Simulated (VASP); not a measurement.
Wanted: the native input for a VASP 6.6.1 run.

```
Task                   : single point
Functional             : PBE
Potentials or basis    : VASP PAW PBE potentials, release 64 (C, N)
Cutoff                 : 520 eV
k mesh                 : 4 × 4 × 4
Occupations            : gaussian, width 0.1 eV
Spin                   : no spin polarisation
Dipole correction      : no
Further INCAR settings : ALGO = Normal; EDIFF = 1e-06; NBANDS = 45
```

The structure of C3N4 lies in POSCAR:

```
C3N4
1.0
    0.0000000000      3.4446487600      3.4446487600
    3.4446487600      0.0000000000      3.4446487600
    3.4446487600      3.4446487600      0.0000000000
C N
6 8
Direct
    0.5000000000      0.0000000000      0.5000000000
    0.5000000000      0.0000000000      0.0000000000
    0.0000000000      0.0000000000      0.5000000000
    0.0000000000      0.5000000000      0.0000000000
    0.0000000000      0.5000000000      0.5000000000
    0.5000000000      0.5000000000      0.0000000000
    0.8575690000      0.4272930000      0.8575690000
    0.1424310000      0.1424310000      0.1424310000
    0.8575690000      0.8575690000      0.8575690000
    0.5727070000      0.1424310000      0.1424310000
    0.8575690000      0.8575690000      0.4272930000
    0.4272930000      0.8575690000      0.8575690000
    0.1424310000      0.1424310000      0.5727070000
    0.1424310000      0.5727070000      0.1424310000
```

The cell was built from a structure type or drawn by symmetry, and may not be a known phase.

These files were run (other wordings do the same):

INCAR

```
SYSTEM = C3N4
  PREC = Accurate
  ENCUT = 520
  EDIFF = 1E-6
  ISMEAR = 0
  SIGMA = 0.1
  LREAL = .FALSE.
  LASPH = .TRUE.
  NELM = 100
  ALGO = Normal
  ISIF = 2
  LWAVE = .FALSE.
  LCHARG = .FALSE.
  GGA = PE
  NBANDS = 45
```

KPOINTS

```
regular mesh
0
G
  4 4 4
  0 0 0
```

Potentials or basis: VASP PAW PBE potentials, release 64 (C, N).

Command:

```console
$ cat potpaw_PBE.64/C/POTCAR potpaw_PBE.64/N/POTCAR > POTCAR
$ mpirun -np 1 vasp_std > vasp.out
```

Results of the run:

| Item | Value |
| --- | --- |
| Pressure | 110.9 GPa |
| Largest force | 0.021 eV/Å |
| Band gap on the k mesh | zero (bands 32 and 33 overlap by 1.39 eV) |

Caveat: the k points lie up to 0.39 Å⁻¹ apart, too coarse for converged energies and pressures of a metal.

It took 51 s on 1 thread of AMD EPYC 7R13 (shared host), peak memory 0.17 GiB.
